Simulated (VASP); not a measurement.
Write the native input for VASP 6.6.1 that does the following.

```yaml
Task: single point
Functional: PBE
Potentials_or_basis: VASP PAW PBE potentials, release 64 (Al, As)
Cutoff: 500 eV
k_mesh: 12 × 12 × 12
Occupations: gaussian, width 0.01 eV
Spin: no spin polarisation
Dipole_correction: no
Further_INCAR_settings: ALGO = Normal; EDIFF = 1e-06; NBANDS = 11
```

The structure of AlAs lies in POSCAR:

```
AlAs
1.0
    0.0000000000      2.8389251757      2.8389251757
    2.8389251757      0.0000000000      2.8389251757
    2.8389251757      2.8389251757      0.0000000000
Al As
1 1
Direct
    0.0000000000      0.0000000000      0.0000000000
    0.2500000000      0.2500000000      0.2500000000
```

The input as run:

INCAR

```
PREC     = Accurate       # precision mode
ENCUT    = 500            # plane-wave cutoff, eV
EDIFF    = 1E-6           # SCF threshold, eV
ISMEAR   = 0              # smearing method
SIGMA    = 0.01           # smearing width, eV
LREAL    = False          # projectors in reciprocal space
LASPH    = True           # aspherical terms in the spheres
NELM     = 120            # most SCF steps
ALGO     = Normal         # electronic algorithm
ISIF     = 2              # what is computed and relaxed
LWAVE    = False          # write WAVECAR
LCHARG   = True           # write CHGCAR
GGA      = PE             # functional
LELF     = True           # ELF
LVHAR    = True         
NBANDS   = 11             # bands
GGA_COMPAT= False
```

KPOINTS

```
regular mesh
0
Gamma
  12 12 12
```

Potentials or basis: VASP PAW PBE potentials, release 64 (Al, As).

Command:

```sh
$ cat potpaw_PBE.64/Al/POTCAR potpaw_PBE.64/As/POTCAR > POTCAR
$ mpirun -np 1 vasp_std > vasp.out
```

Results of the run:

```yaml
Pressure: 2.1 GPa
Band_gap_on_the_k_mesh: 1.45 eV, indirect (least direct gap 1.99 eV)
```

Wall time 14 s on 1 thread of Intel(R) Xeon(R) 6975P-C (Granite Rapids), on a shared host, peak memory 0.19 GiB.
